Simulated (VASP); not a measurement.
Pt:

```xyz
1
Lattice="2.5174 0.0000 0.0000 0.0000 2.5174 0.0000 0.0000 0.0000 2.5174" Properties=species:S:1:pos:R:3 pbc="T T T"
Pt    0.0000    0.0000    0.0000
```

This isn't the form of Pt at room conditions, which is fcc.

```yaml
Program: VASP 6.6.1
Task: relaxation of cell and atoms
Functional: LDA
Potentials_or_basis: VASP PAW LDA potentials, release 64 (Pt)
Cutoff: 500 eV
k_mesh: 17 × 17 × 17
Occupations: fermi-dirac, width 0.1 eV
Spin: no spin polarisation
```

At the start: pressure 17.7 GPa; volume 15.95 Å³/atom.

Problem. Where does the relaxation end?

Solution. Over 4 steps the energy falls by 54.6 meV/atom and the volume is 17.02 Å³/atom (+6.7 %); space group Pm-3m (No. 221, to 0.1 Å) before and after.

The path:
| step | energy change (eV) | largest force (eV/Å) | pressure (GPa) | volume (Å³) |
| --- | --- | --- | --- | --- |
| 1 | 0.0000 | 0.0000 | 17.66 | 15.95 |
| 2 | 0.2701 | 0.0000 | -25.55 | 20.37 |
| 3 | -0.0543 | 0.0000 | -1.13 | 17.10 |
| 4 | -0.0546 | 0.0000 | -0.14 | 17.02 |

Final structure:
```xyz
1
Lattice="2.5724 0.0000 0.0000 0.0000 2.5724 0.0000 0.0000 0.0000 2.5724" Properties=species:S:1:pos:R:3 pbc="T T T"
Pt    0.0000    0.0000    0.0000
```

Cost: the LDA cell relaxation behind this took 42 s (wall time) on one MPI rank of Intel Xeon (Emerald Rapids). Command: `mpirun -np 1 vasp_std > vasp.out`. The host was shared with other jobs.
